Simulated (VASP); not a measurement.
# BeCr3 (Pm-3m) in VASP: single point with PBE

Aim: the single point of BeCr3 with PBE.

Program: VASP 6.6.1. These are calculated values, not measurements. Logs are shortened: lines on timing, memory, paths and dates and some standing lists are left out, and cuts for length are marked.

**1. The cell of the first run**

It takes space group Pm-3m (No. 221, cubic). The conventional cell has a = 3.511 Å, b = 3.511 Å, c = 3.511 Å, α = 90.00°, β = 90.00°, γ = 90.00°. Within 3.3 Å of Be (site symmetry m-3m) lie 12 Cr at 2.48 Å. Cr (site symmetry 4/mmm) has 4 Be at 2.48 Å and 8 Cr at 2.48 Å within 3.3 Å. Within 3.3 Å of Cr (site symmetry 4/mmm) lie 8 Cr at 2.48 Å and 4 Be at 2.48 Å.

**2. Single point, PBE, collinear spin, antiferromagnetic start**

INCAR

```
SYSTEM = BeCr3
PREC = Accurate
ENCUT = 600
EDIFF = 1E-6
ISMEAR = -1
SIGMA = 0.15
LREAL = .False.
LASPH = .True.
NELM = 200
ALGO = Normal
ISIF = 2
LWAVE = .False.
LCHARG = .False.
ISPIN = 2
MAGMOM = 0 0 3 -3 3 -3 3 -3
LORBIT = 11
LMAXMIX = 4
GGA = PE
NBANDS = 52
GGA_COMPAT = .False.
```

KPOINTS

```
Automatic mesh
0
Gamma
  6 3 6
  0 0 0
```

POSCAR

```
BeCr3
1.0
    3.5112140000      0.0000000000      0.0000000000
    0.0000000000      7.0224280000      0.0000000000
    0.0000000000      0.0000000000      3.5112140000
Be Cr
2 6
Direct
    0.0000000000      0.0000000000      0.0000000000
    0.0000000000      0.5000000000      0.0000000000
    0.0000000000      0.2500000000      0.5000000000
    0.5000000000      0.0000000000      0.5000000000
    0.5000000000      0.2500000000      0.0000000000
    0.0000000000      0.7500000000      0.5000000000
    0.5000000000      0.5000000000      0.5000000000
    0.5000000000      0.7500000000      0.0000000000
```

Potentials or basis: VASP PAW PBE potentials, release 64 (Be, Cr_pv).

On the command line:

```console
cat potpaw_PBE.64/Be/POTCAR potpaw_PBE.64/Cr_pv/POTCAR > POTCAR
mpirun -np 1 vasp_std > vasp.out
```

OUTCAR:

```text
SYSTEM = BeCr3
   PREC = Accurate
   ENCUT = 600
   EDIFF = 1E-6
   ISMEAR = -1
   LREAL = .False.
   LASPH = .True.
   NELM = 200
   ISIF = 2
   ISPIN = 2
   LORBIT = 11
   GGA = PE

 ion  position               nearest neighbor table
   1  0.000  0.000  0.000-   3 2.48   4 2.48   5 2.48   6 2.48   8 2.48   3 2.48   4 2.48   6 2.48
                             4 2.48   5 2.48   8 2.48   4 2.48
   2  0.000  0.500  0.000-   3 2.48   5 2.48   6 2.48   7 2.48   8 2.48   3 2.48   6 2.48   7 2.48
                             5 2.48   7 2.48   8 2.48   7 2.48
   3  0.000  0.250  0.500-   1 2.48   2 2.48   4 2.48   5 2.48   7 2.48   1 2.48   2 2.48   5 2.48
                             4 2.48   5 2.48   7 2.48   5 2.48
   4  0.500  0.000  0.500-   1 2.48   3 2.48   5 2.48   6 2.48   8 2.48   1 2.48   5 2.48   8 2.48
                             1 2.48   3 2.48   6 2.48   1 2.48
   5  0.500  0.250  0.000-   1 2.48   2 2.48   3 2.48   4 2.48   7 2.48   3 2.48   4 2.48   7 2.48
                             1 2.48   2 2.48   3 2.48   3 2.48
   6  0.000  0.750  0.500-   1 2.48   2 2.48   4 2.48   7 2.48   8 2.48   1 2.48   2 2.48   8 2.48
                             4 2.48   7 2.48   8 2.48   8 2.48
   7  0.500  0.500  0.500-   2 2.48   3 2.48   5 2.48   6 2.48   8 2.48   2 2.48   5 2.48   8 2.48
                             2 2.48   3 2.48   6 2.48   2 2.48
   8  0.500  0.750  0.000-   1 2.48   2 2.48   4 2.48   6 2.48   7 2.48   4 2.48   6 2.48   7 2.48
                             1 2.48   2 2.48   6 2.48   6 2.48

  LATTYP: Found a simple tetragonal cell.
 ALAT       =     3.5112140000
 C/A-ratio  =     2.0000000000

  Lattice vectors:

 A1 = (  -3.5112140000,   0.0000000000,   0.0000000000)
 A2 = (   0.0000000000,   0.0000000000,   3.5112140000)
 A3 = (   0.0000000000,   7.0224280000,   0.0000000000)

Analysis of symmetry for initial positions (statically):
=====================================================================
 Subroutine PRICEL returns following result:

  LATTYP: Found a simple cubic cell.
 ALAT       =     3.5112140000
[... 12 lines left out ...]
 Subroutine GETGRP returns: Found 16 space group operations
 (whereof 16 operations were pure point group operations)
 out of a pool of 16 trial point group operations.

The static configuration has the point symmetry D_4h.

Analysis of symmetry for dynamics (positions and initial velocities):
=====================================================================
 Subroutine PRICEL returns following result:

  LATTYP: Found a simple cubic cell.
 ALAT       =     3.5112140000
[... 12 lines left out ...]
 Subroutine GETGRP returns: Found 16 space group operations
 (whereof 16 operations were pure point group operations)
 out of a pool of 16 trial point group operations.

The dynamic configuration has the point symmetry D_4h.

Analysis of structural, dynamic, and magnetic symmetry:
=====================================================================
 Subroutine PRICEL returns following result:

  LATTYP: Found a simple cubic cell.
 ALAT       =     3.5112140000
[... 12 lines left out ...]
 Subroutine GETGRP returns: Found  8 space group operations
 (whereof  8 operations were pure point group operations)
 out of a pool of 16 trial point group operations.

The overall configuration has the point symmetry C_4v.

 Subroutine INISYM returns: Found  8 space group operations
 (whereof  8 operations are pure point group operations),
 and found     2 'primitive' translations

----------------------------------------------------------------------------------------

                                     Primitive cell

  volume of cell :      43.2884

  direct lattice vectors                    reciprocal lattice vectors
     3.511214000  0.000000000  0.000000000     0.284801781  0.000000000  0.000000000
     0.000000000  3.511214000  0.000000000     0.000000000  0.284801781  0.000000000
     0.000000000  0.000000000  3.511214000     0.000000000  0.000000000  0.284801781

  length of vectors
     3.511214000  3.511214000  3.511214000     0.284801781  0.284801781  0.284801781

  position of ions in fractional coordinates (direct lattice)
     0.000000000  0.000000000  0.000000000
     0.000000000  0.500000000  0.500000000
     0.500000000  0.000000000  0.500000000
     0.500000000  0.500000000  0.000000000

  ion indices of the primitive-cell ions
   primitive index   ion index
                 1           1
                 2           3
                 3           4
                 4           5

[... 57 lines left out ...]
   PREC   = accura    normal or accurate (medium, high low for compatibility)
   ISTART =      0    job   : 0-new  1-cont  2-samecut
   ICHARG =      2    charge: 1-file 2-atom 10-const
   ISPIN  =      2    spin polarized calculation?
   LNONCOLLINEAR =      F non collinear calculations
   LSORBIT =      F    spin-orbit coupling
   LASPH  =      T    aspherical Exc in radial PAW
   ENCUT  =  600.0 eV  44.10 Ry    6.64 a.u.   7.01 14.03  7.01*2*pi/ulx,y,z
   NELM   =    200;   NELMIN=  2; NELMDL= -5     # of ELM steps
   EDIFF  = 0.1E-05   stopping-criterion for ELM
   LREAL  =      F    real-space projection
   EDIFFG = 0.1E-04   stopping-criterion for IOM
   NSW    =      0    number of steps for IOM
   IBRION =     -1    ionic relax: 0-MD 1-quasi-New 2-CG
   NFREE  =      0    steps in history (QN), initial steepest desc. (CG)
   ISIF   =      2    stress and relaxation
   ISYM   =      2    0-nonsym 1-usesym 2-fastsym
   POTIM  = 0.5000    time-step for ionic-motion
   TEBEG  =    0.0;   TEEND  =   0.0 temperature during run
   PSTRESS=    0.0 pullay stress
   NELECT =      76.0000    total number of electrons
   NUPDOWN=      -1.0000    fix difference up-down
   EMIN   =  10.00;   EMAX   =-10.00  energy-range for DOS
   EFERMI =   0.00;   METHOD = LEGACY
   ISMEAR =    -1;   SIGMA  =   0.15  broadening in eV -4-tet -1-fermi 0-gaus
   EFERMI_NEDOS =   21; number of points for ismear=-14 and -15
   IALGO  =     38    algorithm
   IMIX   =      4    mixing-type and parameters
     AMIX     =   0.40;   BMIX     =  1.00
     AMIX_MAG =   1.60;   BMIX_MAG =  1.00
  volume/ion in A,a.u.               =      10.82        73.03
  Fermi-wavevector in a.u.,A,eV,Ry     =   1.567516  2.962176 33.430975  2.457107
  Thomas-Fermi vector in A             =   2.669684
   LORBIT       =     11    0 simple, 1 ext, 2 COOP (PROOUT), +10 PAW based schemes
   GGA     = PE    functional components
   LHFCALC =     F    Hartree Fock is set to
   AEXX    =    0.0000 exact exchange contribution
   IVDW    =     0    specifies the selected vdW correction
   LEPSILON=     F    determine dielectric tensor
   LRPA    =     F    only Hartree local field effects (RPA)
 spin polarized calculation
  energy-cutoff  :      600.00
  volume of cell :       86.58
 maximum number of plane-waves:      2924
   NGX = 15   NGY = 29   NGZ = 15

 number of electron      75.9999966 magnetization      -0.0000000

 number of electron      75.9999966 magnetization       0.0000000

 Free energy of the ion-electron system (eV)
  ---------------------------------------------------
  ext. energy  EPLUGINS =         0.00000000
  ---------------------------------------------------
  free energy    TOTEN  =       -63.90356891 eV

  energy without entropy =      -63.42135359  energy(sigma->0) =      -63.66246125

 E-fermi :   9.8568     XC(G=0): -12.9848

 val. band max:        9.8395586023   @ k =   0.1667   0.0000   0.0000
 cond. band min:       9.8591370991   @ k =   0.0000   0.3333   0.0000
 fundamental gap:      0.0195784967
 Fermi energy:         9.8567570602

 spin component 1

 k-point     1 :       0.0000    0.0000    0.0000
  band No.  band energies     occupation
      1     -33.4823      1.00000
      2     -33.4823      1.00000
      3     -33.4823      1.00000
      4     -33.3417      1.00000
      5     -33.3417      1.00000
      6     -33.1681      1.00000
[... 1049 lines left out ...]
     49      11.3012      0.00007
     50      11.5718      0.00001
 Fermi energy:         9.8567570602

 spin component 2

 k-point     1 :       0.0000    0.0000    0.0000
  band No.  band energies     occupation
      1     -33.4823      1.00000
      2     -33.4823      1.00000
      3     -33.4823      1.00000
      4     -33.3417      1.00000
      5     -33.3417      1.00000
      6     -33.1681      1.00000
[... 1049 lines left out ...]
     49      11.3012      0.00007
     50      11.5718      0.00001
 [bands above 50 left out]

------------------------ aborting loop because EDIFF is reached ----------------------------------------

  FORCE on cell =-STRESS in cart. coord.  units (eV):
  Direction    XX          YY          ZZ          XY          YZ          ZX
  --------------------------------------------------------------------------------------
  -------------------------------------------------------------------------------------
  Total       -0.2775612     -0.2775823     -0.2775612      0.0000000      0.0000000      0.0000000
  in kB       -5.1365025     -5.1368915     -5.1365025      0.0000000      0.0000000      0.0000000
  external PRESSURE =      -5.1366322 kB  Pullay stress =       0.0000000 kB

 VOLUME and BASIS-vectors are now :
 -----------------------------------------------------------------------------
  energy-cutoff  :      600.00
  volume of cell :       86.58
      direct lattice vectors                 reciprocal lattice vectors
     3.511214000  0.000000000  0.000000000     0.284801781  0.000000000  0.000000000
     0.000000000  7.022428000  0.000000000     0.000000000  0.142400890  0.000000000
     0.000000000  0.000000000  3.511214000     0.000000000  0.000000000  0.284801781

 POSITION                                       TOTAL-FORCE (eV/Angst)
 -----------------------------------------------------------------------------------
      0.00000      0.00000      0.00000        -0.000000     -0.000011      0.000000
      0.00000      3.51121      0.00000        -0.000000     -0.000011      0.000000
      0.00000      1.75561      1.75561        -0.000000      0.000015     -0.000000
      1.75561      0.00000      1.75561         0.000000     -0.000019     -0.000000
      1.75561      1.75561      0.00000        -0.000000      0.000015     -0.000000
      0.00000      5.26682      1.75561        -0.000000      0.000015     -0.000000
      1.75561      3.51121      1.75561        -0.000000     -0.000019      0.000000
      1.75561      5.26682      0.00000        -0.000000      0.000015     -0.000000
 -----------------------------------------------------------------------------------
    total drift:                                0.000000      0.000048      0.000000

  FREE ENERGIE OF THE ION-ELECTRON SYSTEM (eV)
  ---------------------------------------------------
  free  energy   TOTEN  =       -63.9035689131 eV

  energy  without entropy=      -63.4213535876  energy(sigma->0) =      -63.66246125

 total charge

# of ion       s       p       d       tot
------------------------------------------
    1        0.444   0.726   0.000   1.170
    2        0.444   0.726   0.000   1.170
    3        0.426   6.370   4.259  11.056
    4        0.426   6.370   4.259  11.056
    5        0.426   6.370   4.259  11.056
    6        0.426   6.370   4.259  11.056
    7        0.426   6.370   4.259  11.056
    8        0.426   6.370   4.259  11.056
--------------------------------------------------
tot          3.445  39.672  25.557  68.674

 magnetization (x)

# of ion       s       p       d       tot
------------------------------------------
    1        0.000   0.000   0.000   0.000
    2       -0.000  -0.000   0.000  -0.000
    3       -0.000  -0.000   0.000   0.000
    4       -0.000  -0.000  -0.000  -0.000
    5       -0.000  -0.000   0.000   0.000
    6        0.000   0.000  -0.000  -0.000
    7        0.000   0.000   0.000   0.000
    8        0.000   0.000  -0.000  -0.000
--------------------------------------------------
tot          0.000   0.000   0.000   0.000
```

It took 4.5 min on 1 thread of Intel Xeon (Emerald Rapids), shared host; peak memory 0.32 GiB.

Results:

```yaml
Free_energy: -63.9036 eV
Pressure: -0.5 GPa
Band_gap_on_the_k_mesh: zero (filled and empty bands overlap)
Net_moment: 0.00 μB per cell
Valence_electrons_inside_the_program's_atomic_spheres: Be 1.17; Cr 11.06
```

Caveat: the moments typed at the start vanished in this run.
